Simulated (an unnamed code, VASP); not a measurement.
# HfTiTe2S2 in VASP and in the unnamed code

```
Ti Te Hf S
1.0
     3.65272    0.00000    0.00000
    -1.82636    3.16335    0.00000
     0.00000    0.00000   23.99473
Ti Te Hf S
1 2 1 2
Direct
  0.00000 0.00000 0.26222
  0.33333 0.66667 0.33690
  0.33333 0.66667 0.18754
  0.66667 0.83333 0.54926
  0.00000 0.50000 0.60991
  0.33333 0.16667 0.48860
```

Alike in both runs: task single point; functional PBE; dispersion D3(BJ); k mesh 9 × 9 × 1; occupations gaussian, width 0.05 eV; no spin polarisation.

|  | VASP | unnamed code |
| --- | --- | --- |
| version | VASP 6.6.1 | unnamed code |
| potentials or method | VASP PAW PBE potentials, release 64 (Ti_sv, Te, Hf_pv, S), cutoff 400 eV | scalar-relativistic, plane waves, PAW |
| valence electrons in the cell | 46 | 82 |

The unnamed code gave:

- gap on the k mesh at the Fermi level (eV): none
- rms of the force components (eV/Å): 0.078

Task: Estimate VASP's values.

Result: gap on the k mesh at the Fermi level (eV): none; rms of the force components (eV/Å): 0.096.

Atom by atom the forces differ by 0.022 eV/Å (rms over components). A gap of «none» marks a metal or a gap that the smearing closes. VASP's potentials hold 46 valence electrons a cell and the unnamed code's 82, so a difference there can come from the potentials and not from the codes.

Neither program's run includes spin-orbit coupling.

How long it took:

- unnamed code: 28 s of wall time on 1 thread of an Arm Neoverse V2, started by `dft run input.yaml --threads 1 --pin off --max-ram 3072MiB --backend cpu --events-out ev --progress --plain --runs-dir out`.

Each time is that of a single run on a shared host, so it is rough. A time includes anything else that the run computed. The unnamed code was a development build.
